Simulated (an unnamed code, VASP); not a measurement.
One calculation of Ga2O3, two programs

```
Ga O
1.0
    -2.52905    4.38009    0.00034
    -5.05764    0.00026   -0.00008
    -2.52882    1.46053    4.54107
Ga O
4 6
Direct
  0.64417 0.64415 0.06751
  0.85581 0.85587 0.43248
  0.35583 0.35585 0.93249
  0.14418 0.14413 0.56752
  0.75001 0.44686 0.75000
  0.05312 0.75000 0.75001
  0.44688 0.05314 0.74998
  0.25000 0.55314 0.24999
  0.94688 0.25001 0.24999
  0.55312 0.94686 0.25002
```

Change from the starting cell: cell x1, atoms moved at random (sigma 0.05 Å) and cell strained at random (1.5 %), then relaxed without symmetry.

Alike in both runs: functional PBE; k mesh 4 × 4 × 4; occupations gaussian, width 0.1 eV; no spin polarisation.

The unnamed code relaxed the structure, and its values are those at the end. VASP's run is a single point on that final structure, the one shown.

```csv
,VASP,unnamed code
version,VASP 6.6.1,unnamed code
potentials or method,"VASP PAW PBE potentials, release 64 (Ga_d, O)","scalar-relativistic, plane waves, PAW"
plane-wave cutoff (eV),520,420
valence electrons in the cell,88,88
```

```csv
,VASP,unnamed code,unnamed code less VASP
gap on the k mesh at the Fermi level (eV),2.43,2.44,+0.009
least direct gap on the mesh (eV),2.63,2.63,+0.008
pressure (GPa),0.9,0.0,-0.91
rms of the force components (eV/Å),0.004,0.000,-0.0039
```

Cost of the runs:

- unnamed code: 128 s of wall time on 1 thread of an Intel Xeon Platinum 8259CL (Skylake/Cascade Lake), started by `dft run input.yaml --threads 1 --pin off --max-ram 2560MiB --backend cpu --events-out ev --progress --plain --runs-dir out`.

Each run was timed once on a shared host, so it is rough. The unnamed code's time covers its whole relaxation, of 7 steps. The unnamed code was a development build.
